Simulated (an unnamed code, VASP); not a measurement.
## Mg2CdN2: VASP beside the unnamed code

File INCAR:

```
SYSTEM = Mg2CdN2
PREC = Accurate
ENCUT = 520
EDIFF = 1E-6
ISMEAR = 0
SIGMA = 0.03
LREAL = .FALSE.
LASPH = .TRUE.
NELM = 60
ALGO = Normal
ISIF = 2
LWAVE = .FALSE.
LCHARG = .TRUE.
GGA = PS
LELF = .TRUE.
LVHAR = .TRUE.
NBANDS = 21
```

File KPOINTS:

```
regular mesh
0
G
  12 12 6
  0 0 0
```

POSCAR

```
Mg2CdN2
1.0
    3.6061758300      0.0000000000      0.0000000000
   -1.8030879150      3.0768865806      0.0000000000
    0.0000000000      0.0000000000      5.9838310064
Mg Cd N
2 1 2
Direct
    0.6666666667      0.3333333333      0.1534420000
    0.3333333333      0.6666666667      0.8465580000
    0.0000000000      0.0000000000      0.5000000000
    0.6666666667      0.3333333333      0.7722310000
    0.3333333333      0.6666666667      0.2277690000
```

Input for the unnamed code:

```yaml
crystal:
  lattice:
    - [3.60617583, 0.0, 0.0]
    - [-1.803087915, 3.0768865806, 0.0]
    - [0.0, 0.0, 5.9838310064]
  atoms:
    - { symbol: Mg, position: [0.6666666667, 0.3333333333, 0.153442] }
    - { symbol: Mg, position: [0.3333333333, 0.6666666667, 0.846558] }
    - { symbol: Cd, position: [0.0, 0.0, 0.5] }
    - { symbol: "N", position: [0.6666666667, 0.3333333333, 0.772231] }
    - { symbol: "N", position: [0.3333333333, 0.6666666667, 0.227769] }
basis:
  ecutwfc: 420
kpoints:
  mp_grid: { grid: [12, 12, 6] }
hamiltonian:
  xc: pbesol
scf:
  occupations: { method: gaussian, width: 0.03 }
output:
  forces: true
  stress: true
  eigenvalues: true
```

Change from the starting cell: strain +0.0150 x Voigt [1, 0, 0, 0, 0, 0], atoms carried along.

Alike in both runs: task single point; functional PBEsol; k mesh 12 × 12 × 6; occupations gaussian, width 0.03 eV; no spin polarisation.

```csv
,VASP,unnamed code
version,VASP 6.6.1,unnamed code
potentials or method,"VASP PAW PBE potentials, release 64 (Mg, Cd, N)","scalar-relativistic, plane waves, PAW"
plane-wave cutoff (eV),520,420
valence electrons in the cell,26,50
```

|  | VASP | unnamed code | unnamed code less VASP |
| --- | --- | --- | --- |
| gap on the k mesh at the Fermi level (eV) | 0.22 | 0.22 | +0.002 |
| least direct gap on the mesh (eV) | 0.58 | 0.58 | -0.004 |
| pressure (GPa) | -5.4 | -5.5 | -0.13 |
| traceless stress, the component that is largest in VASP (GPa) | -1.35 | -1.34 | +0.012 |
| rms of the force components (eV/Å) | 0.065 | 0.072 | +0.0067 |

VASP's potentials were made for PBE, not for PBEsol. Atom by atom the forces differ by 0.016 eV/Å (rms over components). VASP's potentials hold 26 valence electrons a cell and the unnamed code's 50, so a difference there can come from the potentials and not from the codes.

Cost of the runs:

- unnamed code: 14 s of wall time on 1 thread (processor not recorded), started by `dft run input.yaml --threads 1 --pin off --max-ram 1228MiB --backend cpu --events-out ev --progress --plain --runs-dir out`.

Each run was timed once on a shared host, so it is rough. A run may also have computed things that aren't shown. The unnamed code was a development build.
